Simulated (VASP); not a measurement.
# Sb in VASP: single point with PBE+D3(BJ)

Aim: the single point of Sb with PBE+D3(BJ).

All numbers are computed with VASP 6.6.1; they aren't measurements. Logs are shortened: lines on timing, memory, paths and dates and some standing lists are left out, and cuts for length are marked.

### Step 1. The cell of the first run

The cell holds a slab with vacuum, 2 atoms: a = 4.056 Å, b = 4.056 Å, c = 26.600 Å, α = 90.00°, β = 90.00°, γ = 120.00°.

### Step 2. Single point, PBE+D3(BJ)

Input file INCAR:

```
PREC     = Accurate       # precision mode
ENCUT    = 400            # plane-wave cutoff, eV
EDIFF    = 1E-6           # SCF threshold, eV
ISMEAR   = 0              # smearing method
SIGMA    = 0.04           # smearing width, eV
LREAL    = False          # projectors in reciprocal space
LASPH    = True           # aspherical terms in the spheres
NELM     = 120            # most SCF steps
ALGO     = Normal         # electronic algorithm
ISIF     = 2              # what is computed and relaxed
LWAVE    = False          # write WAVECAR
LCHARG   = True           # write CHGCAR
LDIPOL   = True         
IDIPOL   = 3            
DIPOL    = 0.5 0.5 0.315
GGA      = PE             # functional
IVDW     = 12             # dispersion correction
LELF     = True           # ELF
LVHAR    = True         
LVACPOTAV= True         
NBANDS   = 12             # bands
GGA_COMPAT= False        
NELMDL   = -8
```

Input file KPOINTS:

```
regular mesh
0
Gamma
  12 12 1
```

Input file POSCAR:

```
Sb
1.0
    4.0563946428      0.0000000000      0.0000000000
   -2.0281973214      3.5129408084      0.0000000000
    0.0000000000      0.0000000000     26.6000000000
Sb
2
Direct
    0.3333333333      0.6666666667      0.2839708756
    0.6666666667      0.3333333333      0.3460664934
```

Potentials or basis: VASP PAW PBE potentials, release 64 (Sb).

Command:

```sh
$ cat potpaw_PBE.64/Sb/POTCAR > POTCAR
$ mpirun -np 1 vasp_std > vasp.out
```

OUTCAR:

```text
PREC = Accurate
   ENCUT = 400
   EDIFF = 1E-6
   ISMEAR = 0
   LREAL = False
   LASPH = True
   NELM = 120
   ISIF = 2
   GGA = PE
   IVDW = 12
   NELMDL = -8
 IVDW          = 12

 ion  position               nearest neighbor table
   1  0.333  0.667  0.284-   2 2.87   2 2.87   2 2.87
   2  0.667  0.333  0.346-   1 2.87   1 2.87   1 2.87

  LATTYP: Found a hexagonal cell.
 ALAT       =     4.0563946428
 C/A-ratio  =     6.5575473647

  Lattice vectors:

 A1 = (   4.0563946428,   0.0000000000,   0.0000000000)
 A2 = (  -2.0281973214,   3.5129408084,   0.0000000000)
 A3 = (   0.0000000000,   0.0000000000,  26.6000000000)

Analysis of symmetry for initial positions (statically):
=====================================================================
 Subroutine PRICEL returns:
 Original cell was already a primitive cell.

 Routine SETGRP: Setting up the symmetry group for a
 hexagonal supercell.

 Subroutine GETGRP returns: Found 12 space group operations
 (whereof  6 operations were pure point group operations)
 out of a pool of 24 trial point group operations.

The static configuration has the point symmetry C_3v.
 The point group associated with its full space group is D_3d.

Analysis of symmetry for dynamics (positions and initial velocities):
=====================================================================
 Subroutine PRICEL returns:
 Original cell was already a primitive cell.

 Routine SETGRP: Setting up the symmetry group for a
 hexagonal supercell.

 Subroutine GETGRP returns: Found 12 space group operations
 (whereof  6 operations were pure point group operations)
 out of a pool of 24 trial point group operations.

The dynamic configuration has the point symmetry C_3v.
 The point group associated with its full space group is D_3d.

 Subroutine INISYM returns: Found 12 space group operations
 (whereof  6 operations are pure point group operations),
 and found     1 'primitive' translations

----------------------------------------------------------------------------------------

                                     Primitive cell

  volume of cell :     379.0467

  direct lattice vectors                    reciprocal lattice vectors
     4.056394643  0.000000000  0.000000000     0.246524337  0.142330892  0.000000000
    -2.028197321  3.512940808  0.000000000     0.000000000  0.284661785  0.000000000
     0.000000000  0.000000000 26.600000000     0.000000000  0.000000000  0.037593985

  length of vectors
     4.056394643  4.056394643 26.600000000     0.284661785  0.284661785  0.037593985

  position of ions in fractional coordinates (direct lattice)
     0.333333333  0.666666667  0.283970876
     0.666666667  0.333333333  0.346066493

  ion indices of the primitive-cell ions
   primitive index   ion index
                 1           1
                 2           2

----------------------------------------------------------------------------------------

 KPOINTS: regular mesh

Automatic generation of k-mesh.
 Grid dimensions read from file:
 generate k-points for:   12   12    1

 Generating k-lattice:

  Cartesian coordinates                     Fractional coordinates (reciprocal lattice)
     0.020543695  0.011860908  0.000000000     0.083333333  0.000000000  0.000000000
     0.000000000  0.023721815  0.000000000     0.000000000  0.083333333  0.000000000
     0.000000000  0.000000000  0.037593985     0.000000000  0.000000000  1.000000000

  Length of vectors
     0.023721815  0.023721815  0.037593985

  Shift w.r.t. Gamma in fractional coordinates (k-lattice)
     0.000000000  0.000000000  0.000000000

 Subroutine IBZKPT returns following result:
 ===========================================

 Found     19 irreducible k-points:

 Following reciprocal coordinates:
            Coordinates               Weight
  0.000000  0.000000  0.000000      1.000000
  0.083333  0.000000  0.000000      6.000000
  0.166667  0.000000  0.000000      6.000000
  0.250000  0.000000  0.000000      6.000000
  0.333333  0.000000  0.000000      6.000000
  0.416667  0.000000  0.000000      6.000000
[... 11 lines left out ...]
  0.333333  0.250000  0.000000     12.000000
  0.333333  0.333333  0.000000      2.000000
   k-points           NKPTS =     19   k-points in BZ     NKDIM =     19   number of bands    NBANDS=     12
   number of dos      NEDOS =    301   number of ions     NIONS =      2
   total plane-waves  NPLWV = 141120
   dimension x,y,z NGX =    28 NGY =   28 NGZ =  180
   dimension x,y,z NGXF=    56 NGYF=   56 NGZF=  360
   ions per type =               2
   NGX,Y,Z   is equivalent  to a cutoff of  11.48, 11.48, 11.25 a.u.
   NGXF,Y,Z  is equivalent  to a cutoff of  22.95, 22.95, 22.50 a.u.
 SYSTEM =  unknown system
   PREC   = accura    normal or accurate (medium, high low for compatibility)
   ISTART =      0    job   : 0-new  1-cont  2-samecut
   ICHARG =      2    charge: 1-file 2-atom 10-const
   ISPIN  =      1    spin polarized calculation?
   LNONCOLLINEAR =      F non collinear calculations
   LSORBIT =      F    spin-orbit coupling
   LASPH  =      T    aspherical Exc in radial PAW
   ENCUT  =  400.0 eV  29.40 Ry    5.42 a.u.   6.61  6.61 43.38*2*pi/ulx,y,z
   NELM   =    120;   NELMIN=  2; NELMDL= -8     # of ELM steps
   EDIFF  = 0.1E-05   stopping-criterion for ELM
   LREAL  =      F    real-space projection
   EDIFFG = 0.1E-04   stopping-criterion for IOM
   NSW    =      0    number of steps for IOM
   IBRION =     -1    ionic relax: 0-MD 1-quasi-New 2-CG
   NFREE  =      0    steps in history (QN), initial steepest desc. (CG)
   ISIF   =      2    stress and relaxation
   ISYM   =      2    0-nonsym 1-usesym 2-fastsym
   POTIM  = 0.5000    time-step for ionic-motion
   TEBEG  =    0.0;   TEEND  =   0.0 temperature during run
   PSTRESS=    0.0 pullay stress
   NELECT =      10.0000    total number of electrons
   NUPDOWN=      -1.0000    fix difference up-down
   EMIN   =  10.00;   EMAX   =-10.00  energy-range for DOS
   EFERMI =   0.00;   METHOD = LEGACY
   ISMEAR =     0;   SIGMA  =   0.04  broadening in eV -4-tet -1-fermi 0-gaus
   EFERMI_NEDOS =   21; number of points for ismear=-14 and -15
   IALGO  =     38    algorithm
   IMIX   =      4    mixing-type and parameters
     AMIX     =   0.40;   BMIX     =  1.00
     AMIX_MAG =   1.60;   BMIX_MAG =  1.00
  volume/ion in A,a.u.               =     189.52      1278.97
  Fermi-wavevector in a.u.,A,eV,Ry     =   0.487353  0.920964  3.231564  0.237513
  Thomas-Fermi vector in A             =   1.488593
   LORBIT       =      0    0 simple, 1 ext, 2 COOP (PROOUT), +10 PAW based schemes
   GGA     = PE    functional components
   LHFCALC =     F    Hartree Fock is set to
   AEXX    =    0.0000 exact exchange contribution
   IVDW    =    12    specifies the selected vdW correction
   LEPSILON=     F    determine dielectric tensor
   LRPA    =     F    only Hartree local field effects (RPA)
 non-spin polarized calculation
 Gauss-broadening in eV      SIGMA  =   0.04
  energy-cutoff  :      400.00
  volume of cell :      379.05
 maximum number of plane-waves:      6987
 NGX is ok and might be reduce to    28

 number of electron      10.0000000 magnetization

 dipolmoment           0.000000      0.000000     -0.000006 electrons x Angstroem

 number of electron       9.9999999 magnetization

 dipolmoment           0.000000      0.000000      0.000001 electrons x Angstroem

 Free energy of the ion-electron system (eV)
  ---------------------------------------------------
  ext. energy  EPLUGINS =         0.00000000
  ---------------------------------------------------
  free energy    TOTEN  =        -8.09712898 eV

  energy without entropy =       -8.09712898  energy(sigma->0) =       -8.09712898

 E-fermi :  -2.7147     XC(G=0):  -2.0545

 val. band max:       -2.8932070672   @ k =   0.0000   0.0000   0.0000
 cond. band min:      -1.7305908055   @ k =   0.3333   0.0000   0.0000
 fundamental gap:      1.1626162617
 Fermi energy:        -2.7146883877

 k-point     1 :       0.0000    0.0000    0.0000
  band No.  band energies     occupation
      1     -14.4484      2.00000
      2      -9.3567      2.00000
      3      -3.7040      2.00000
      4      -2.8932      2.00000
      5      -2.8932      2.00000
      6      -1.2365      0.00000
      7      -0.0923      0.00000
      8      -0.0923      0.00000
      9       1.2630      0.00000
     10       1.5372      0.00000
     11       1.9960      0.00000
     12       2.2945      0.00000

 k-point     2 :       0.0833    0.0000    0.0000
  band No.  band energies     occupation
      1     -14.3713      2.00000
      2      -9.3458      2.00000
      3      -3.6668      2.00000
      4      -3.6542      2.00000
      5      -3.0747      2.00000
      6      -0.7604      0.00000
      7      -0.1708      0.00000
      8       0.0789      0.00000
      9       1.3731      0.00000
     10       1.6230      0.00000
     11       2.0796      0.00000
     12       2.3818      0.00000

 k-point     3 :       0.1667    0.0000    0.0000
  band No.  band energies     occupation
      1     -14.1427      2.00000
      2      -9.3482      2.00000
      3      -4.7921      2.00000
      4      -3.5827      2.00000
      5      -3.4745      2.00000
      6      -1.1487      0.00000
      7       0.4024      0.00000
      8       0.4411      0.00000
      9       1.6291      0.00000
     10       1.8818      0.00000
     11       2.3228      0.00000
     12       2.6291      0.00000
[... 211 lines left out ...]
 k-point    18 :       0.3333    0.2500    0.0000
  band No.  band energies     occupation
      1     -12.0259      2.00000
      2     -11.0189      2.00000
      3      -6.4432      2.00000
      4      -5.2116      2.00000
      5      -4.4885      2.00000
      6      -1.3659      0.00000
      7       0.2166      0.00000
      8       0.7544      0.00000
      9       3.3418      0.00000
     10       3.8509      0.00000
     11       4.1331      0.00000
     12       4.5942      0.00000

 k-point    19 :       0.3333    0.3333    0.0000
  band No.  band energies     occupation
      1     -11.5092      2.00000
      2     -11.5092      2.00000
      3      -6.6238      2.00000
      4      -4.8403      2.00000
      5      -4.8403      2.00000
      6      -1.5780      0.00000
      7       0.6113      0.00000
      8       0.6113      0.00000
      9       3.6138      0.00000
     10       4.4416      0.00000
     11       4.4416      0.00000
     12       4.8962      0.00000

------------------------ aborting loop because EDIFF is reached ----------------------------------------

 vacuum level on the upper side and lower side of the slab       (xc-potential included)        -0.132        -0.126

 Edisp (eV)   -0.47623

 E8    (eV) :    -0.2370

  FORCE on cell =-STRESS in cart. coord.  units (eV):
  Direction    XX          YY          ZZ          XY          YZ          ZX
  --------------------------------------------------------------------------------------
  -------------------------------------------------------------------------------------
  Total       0.14991     0.14991     0.18700     0.00000     0.00000     0.00000
  in kB       0.63365     0.63365     0.79041     0.00000     0.00000     0.00000
  external pressure =        0.69 kB  Pullay stress =        0.00 kB

 VOLUME and BASIS-vectors are now :
 -----------------------------------------------------------------------------
  energy-cutoff  :      400.00
  volume of cell :      379.05
      direct lattice vectors                 reciprocal lattice vectors
     4.056394643  0.000000000  0.000000000     0.246524337  0.142330892  0.000000000
    -2.028197321  3.512940808  0.000000000     0.000000000  0.284661785  0.000000000
     0.000000000  0.000000000 26.600000000     0.000000000  0.000000000  0.037593985

 POSITION                                       TOTAL-FORCE (eV/Angst)
 -----------------------------------------------------------------------------------
     -0.00000      2.34196      7.55363        -0.000000     -0.000000     -0.117008
      2.02820      1.17098      9.20537         0.000000      0.000000      0.117008
 -----------------------------------------------------------------------------------
    total drift:                               -0.000000     -0.000000      0.000000

  FREE ENERGIE OF THE ION-ELECTRON SYSTEM (eV)
  ---------------------------------------------------
  free  energy   TOTEN  =        -8.5733580073 eV

  energy  without entropy=       -8.5733580073  energy(sigma->0) =       -8.57335801

 vacuum level on the upper side and lower side of the slab         1.817         1.817
```

Wall time 64 s (1 thread of Intel Xeon 8481C, shared host); peak memory 0.36 GiB.

Results:

```yaml
Free_energy: -8.5734 eV
Largest_force: 0.117 eV/Å
Band_gap_on_the_k_mesh: 1.16 eV (least direct gap 1.66 eV)
Dispersion_energy_per_atom: -0.238 eV
Ionisation_potential_of_the_upper_face: 4.71 eV
```

Forces on the atoms (eV/Å):
```
Sb   0.000  0.000 -0.117
Sb   0.000  0.000  0.117
```

Caveat: spin-orbit coupling is left out, which moves the levels of the heavy elements.
